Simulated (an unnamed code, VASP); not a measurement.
**I in VASP and in the unnamed code**

```xyz
4
Lattice="3.6350 -2.3950 0.0000 3.6350 2.3950 0.0000 0.0000 0.0000 9.7934" Properties=species:S:1:pos:R:3 pbc="T T T"
I     3.6350   -0.7152    3.7646
I     3.6350    1.6799    1.1321
I     3.6350    0.7152    6.0288
I     3.6350   -1.6799    8.6613
```

Alike in both runs: task relaxation of cell and atoms; functional PBEsol; dispersion D3(BJ); k mesh 7 × 7 × 3; occupations fermi-dirac, width 0.05 eV; no spin polarisation.

|  | VASP | unnamed code |
| --- | --- | --- |
| version | VASP 6.6.1 | unnamed code |
| potentials or method | VASP PAW PBE potentials, release 64 (I) | unnamed-code PAW |
| plane-wave cutoff (eV) | 600 | 420 |
| valence electrons in the cell | 28 | 68 |

The unnamed code gave:

* gap on the k mesh at the Fermi level, each at its own relaxed structure (eV): 0.69
* relaxed volume (Å³/atom): 35.70
* relaxed length of the cell vector where the two differ most in proportion (Å): 4.102

**Question.** Which values does VASP return?

**Answer.** gap on the k mesh at the Fermi level, each at its own relaxed structure (eV): 0.70; relaxed volume (Å³/atom): 35.76; relaxed length of the cell vector where the two differ most in proportion (Å): 4.106.

VASP's potentials were made for PBE, not for PBEsol. VASP's potentials hold 28 valence electrons a cell and the unnamed code's 68, so a difference there can come from the potentials and not from the codes.

Neither program's run includes spin-orbit coupling. Noted on VASP's run: the volume moved by over 15 %. Noted on the unnamed code's run: the volume moved by over 15 %; odd divisions of the mesh miss points on the zone boundary, where band edges often lie, so the gap on the mesh can be too wide; the plane-wave basis is chosen anew once the cell has moved, so the energies of steps on either side of that aren't comparable.

Time and hardware:

|  | VASP | unnamed code |
| --- | --- | --- |
| wall time | not given | 59 s |
| run on | 1 core | 2 threads |
| processor | Intel Xeon 6975P-C (Granite Rapids) | Arm Neoverse V2 |
| launch command | `mpirun -np 1 vasp_std > vasp.out` | `dft run input.yaml --threads 2 --pin off --max-ram 5632MiB --backend cpu --events-out ev --progress --plain --runs-dir out` |

Each time is that of a single run on a host shared with other jobs, which can slow it. The unnamed code's time covers its whole relaxation, of 9 steps. The unnamed code was a development build.
